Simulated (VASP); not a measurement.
The system is BiSb3O2.

```
Sb Bi O
1.0
     5.58734    0.00000    0.00000
     0.00000    5.58734    0.00000
     0.00000    0.00000    6.27241
Sb Bi O
3 1 2
Direct
  0.00000 0.50000 0.50000
  0.50000 0.00000 0.50000
  0.50000 0.50000 0.50000
  0.00000 0.00000 0.00000
  0.00000 0.00000 0.65830
  0.00000 0.00000 0.34170
```

The cell was generated, and may not be a known phase.

```yaml
Program: VASP 6.6.1
Task: relaxation of cell and atoms
Functional: PBE
Potentials_or_basis: VASP PAW PBE potentials, release 64 (Sb, Bi_d, O)
Cutoff: 600 eV
k_mesh: 4 × 4 × 4
Occupations: gaussian, width 0.1 eV
Spin: no spin polarisation
```

At the start: pressure 0.8 GPa; volume 32.64 Å³/atom.

Question: Where does the relaxation end?

Answer: Over 4 steps the energy falls by 23.6 meV/atom and the volume is 33.96 Å³/atom (+4.1 %); space group P4/mmm (No. 123, to 0.1 Å) before and after.

The path:
| step | energy change (eV) | largest force (eV/Å) | pressure (GPa) | volume (Å³) |
| --- | --- | --- | --- | --- |
| 1 | 0.0000 | 1.0432 | 0.81 | 195.81 |
| 2 | -0.1187 | 0.3968 | 0.25 | 200.47 |
| 3 | -0.1408 | 0.0611 | -0.03 | 203.26 |
| 4 | -0.1414 | 0.0112 | -0.07 | 203.75 |

Final structure:
```yaml
crystal:
  lattice:
    - [5.59117, 0.00000, 0.00000]
    - [0.00000, 5.59117, 0.00000]
    - [0.00000, 0.00000, 6.51777]
  atoms:
    - { symbol: Sb, position: [0.00000, 0.50000, 0.50000] }
    - { symbol: Sb, position: [0.50000, 0.00000, 0.50000] }
    - { symbol: Sb, position: [0.50000, 0.50000, 0.50000] }
    - { symbol: Bi, position: [0.00000, 0.00000, 0.00000] }
    - { symbol: O, position: [0.00000, 0.00000, 0.67185] }
    - { symbol: O, position: [0.00000, 0.00000, 0.32815] }
```

Timing: the PBE cell relaxation behind this (6 atoms in its input) took 9.9 min (wall time) on one MPI rank of Intel Xeon Platinum 8259CL (Skylake/Cascade Lake). Launch command: `mpirun -np 1 vasp_std > vasp.out`. The host was shared with other jobs.
